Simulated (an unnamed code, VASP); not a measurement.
## Two plane-wave programs on SiSeS

```
CELL_PARAMETERS angstrom
3.37194 0.00000 0.00000
-1.68597 2.92018 0.00000
0.00000 0.00000 19.76300
ATOMIC_POSITIONS crystal
Si 0.00000 0.00000 0.50385
S 0.33333 0.66667 0.56990
Se 0.66667 0.33333 0.43010
```

Alike in both runs: task single point; functional PBE; dispersion D3(BJ); k mesh 36 × 36 × 1; occupations gaussian, width 0.05 eV; no spin polarisation.

|  | VASP | unnamed code |
| --- | --- | --- |
| version | VASP 6.6.1 | unnamed code |
| potentials or method | VASP PAW PBE potentials, release 64 (Si, S, Se), cutoff 400 eV | scalar-relativistic, plane waves, PAW |
| valence electrons in the cell | 16 | 26 |

|  | VASP | unnamed code | unnamed code less VASP |
| --- | --- | --- | --- |
| gap on the k mesh at the Fermi level (eV) | 0.63 | 0.63 | +0.004 |
| rms of the force components (eV/Å) | 0.022 | 0.009 | -0.0135 |

Atom by atom the forces differ by 0.014 eV/Å (rms over components). VASP's potentials hold 16 valence electrons a cell and the unnamed code's 26, so a difference there can come from the potentials and not from the codes.

Time and hardware:

|  | VASP | unnamed code |
| --- | --- | --- |
| wall time | not given | 35 s |
| run on | 1 core | 1 thread |
| processor | Intel Xeon Platinum 8375C (Ice Lake) | Intel Xeon Platinum 8488C (Sapphire Rapids) |
| launch command | `mpirun -np 1 vasp_std > vasp.out` | `dft run input.yaml --threads 1 --pin off --max-ram 2211MiB --backend cpu --events-out ev --progress --plain --runs-dir out` |

Each run was timed once on a shared host, so it is rough. A run may also have computed things that aren't shown. The unnamed code was a development build.
